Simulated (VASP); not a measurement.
Input of a VASP 6.6.1 run:

File INCAR:

```
  PREC = Accurate
  ENCUT = 520
  EDIFF = 1E-7
  ISMEAR = 0
  SIGMA = 0.1
  LREAL = F
  LASPH = T
  NELM = 80
  ALGO = Normal
  ISIF = 2
  LWAVE = F
  LCHARG = F
  GGA = PE
  NBANDS = 14
```

Contents of KPOINTS:

```
Automatic mesh
0
Gamma
  20 20 20
```

File POSCAR:

```
HfN
1.0
    0.0000000000      2.5357694169      1.7927889778
    2.5357694169      0.0000000000      1.7927889778
    2.5357694169      2.5357694169      0.0000000000
Hf N
1 1
Direct
    0.0000000000      0.0000000000      0.0000000000
    0.5000000000      0.5000000000      0.5000000000
```

Potentials or basis: VASP PAW PBE potentials, release 64 (Hf_pv, N).

Command:

```console
$ cat potpaw_PBE.64/Hf_pv/POTCAR potpaw_PBE.64/N/POTCAR > POTCAR
$ mpirun -np 1 vasp_std > vasp.out
```

Q: Estimate the band gap on the k mesh.

A: Zero (an odd number of electrons rules out a gap without spin polarisation).

Q: Predict the pressure.

A: 97.1 GPa.

Stress tensor (GPa, compression positive):
```
-10.49   0.00   0.00
  0.00 -10.49   0.00
  0.00   0.00 312.18
```

Caveat: the stress differs along the axes, from -10 to 312 GPa; spin-orbit coupling is left out, which moves the levels of the heavy elements; an odd number of electrons without spin polarisation forces a metal; a magnetic or distorted state may lie lower.

Cost: the PBE single point behind this (2 atoms in its input) took 2.4 min of wall time on one MPI rank of Intel Xeon Platinum 8259CL (Skylake/Cascade Lake). The host was shared with other jobs, which can slow a run.
